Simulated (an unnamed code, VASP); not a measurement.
## RbAgBr2 in VASP and in the unnamed code

Contents of POSCAR:

```
RbAgBr2
1.0
    2.1753480290      1.2559377701      7.1705502696
   -2.1753480290      1.2559377701      7.1705502696
    0.0000000000     -2.5118755403      7.1705502696
Rb Ag Br
1 1 2
Direct
    1.0000000000      0.0000000000      0.0000000000
    0.5000000000      0.5000000000      0.5000000000
    0.2335097426      0.2335097426      0.2335097426
    0.7664902574      0.7664902574      0.7664902574
```

INCAR.step1

```
ALGO     = Normal         # electronic algorithm
EDIFF    = 1E-4           # SCF threshold, eV
ENCUT    = 520            # plane-wave cutoff, eV
GGA      = PE             # functional
ISMEAR   = 0              # smearing method
LASPH    = True           # aspherical terms in the spheres
LCHARG   = False          # write CHGCAR
LREAL    = False          # projectors in reciprocal space
LWAVE    = True           # write WAVECAR
NBANDS   = 25             # bands
NELM     = 80             # most SCF steps
PREC     = Accurate       # precision mode
SIGMA    = 0.01           # smearing width, eV
```

Contents of INCAR.step2:

```
ALGO     = Normal         # electronic algorithm
EDIFF    = 1E-7           # SCF threshold, eV
ENCUT    = 520            # plane-wave cutoff, eV
ISIF     = 2              # what is computed and relaxed
ISMEAR   = 0              # smearing method
ISTART   = 1            
LASPH    = True           # aspherical terms in the spheres
LCHARG   = False          # write CHGCAR
LMIXTAU  = True         
LREAL    = False          # projectors in reciprocal space
LWAVE    = False          # write WAVECAR
METAGGA  = R2SCAN         # meta-GGA
NBANDS   = 25             # bands
NELM     = 80             # most SCF steps
PREC     = Accurate       # precision mode
SIGMA    = 0.01           # smearing width, eV
```

KPOINTS

```
k-points
0
Gamma
  6 6 6
```

Input for the unnamed code:

```yaml
crystal:
  lattice:
    - [2.175348029, 1.2559377701, 7.1705502696]
    - [-2.175348029, 1.2559377701, 7.1705502696]
    - [0.0, -2.5118755403, 7.1705502696]
  atoms:
    - { symbol: Rb, position: [1.0, 0.0, 0.0] }
    - { symbol: Ag, position: [0.5, 0.5, 0.5] }
    - { symbol: Br, position: [0.2335097426, 0.2335097426, 0.2335097426] }
    - { symbol: Br, position: [0.7664902574, 0.7664902574, 0.7664902574] }
kpoints:
  mp_grid: { grid: [6, 6, 6] }
hamiltonian:
  xc: r2scan
scf:
  occupations: { method: fixed }
  n_extra_bands: 5
output:
  forces: true
  stress: true
  eigenvalues: true
```

Alike in both runs: task single point; functional r2SCAN; k mesh 6 × 6 × 6; no spin polarisation.

|  | VASP | unnamed code |
| --- | --- | --- |
| version | VASP 6.6.1 | unnamed code |
| potentials or method | VASP PAW PBE potentials, release 64 (Rb_sv, Ag, Br) | plane waves, PAW |
| plane-wave cutoff (eV) | 520 | 500 |
| occupations | gaussian, width 0.01 eV | fixed |
| valence electrons in the cell | 34 | 42 |

```csv
,VASP,unnamed code,unnamed code less VASP
gap on the k mesh at the Fermi level (eV),2.78,2.81,+0.038
pressure (GPa),1.9,1.9,-0.01
rms of the force components (eV/Å),0.020,0.023,+0.0033
```

VASP's potentials were made for PBE, not for r2SCAN. Atom by atom the forces differ by 0.003 eV/Å (rms over components). VASP's potentials hold 34 valence electrons a cell and the unnamed code's 42, so a difference there can come from the potentials and not from the codes.

Time and hardware:

|  | VASP | unnamed code |
| --- | --- | --- |
| wall time | not given | 7.6 s |
| run on | 1 core | 2 threads |
| processor | virtual AMD Turin | Arm Neoverse V1 |
| launch command | `mpirun -np 1 vasp_std > vasp.out` | `dft run input.yaml --threads 2 --pin off --max-ram 2764MiB --backend cpu --events-out ev --progress --plain --runs-dir out` |

Each time is that of a single run on a host shared with other jobs, which can slow it. A run may also have computed things that aren't shown. The unnamed code was a development build.
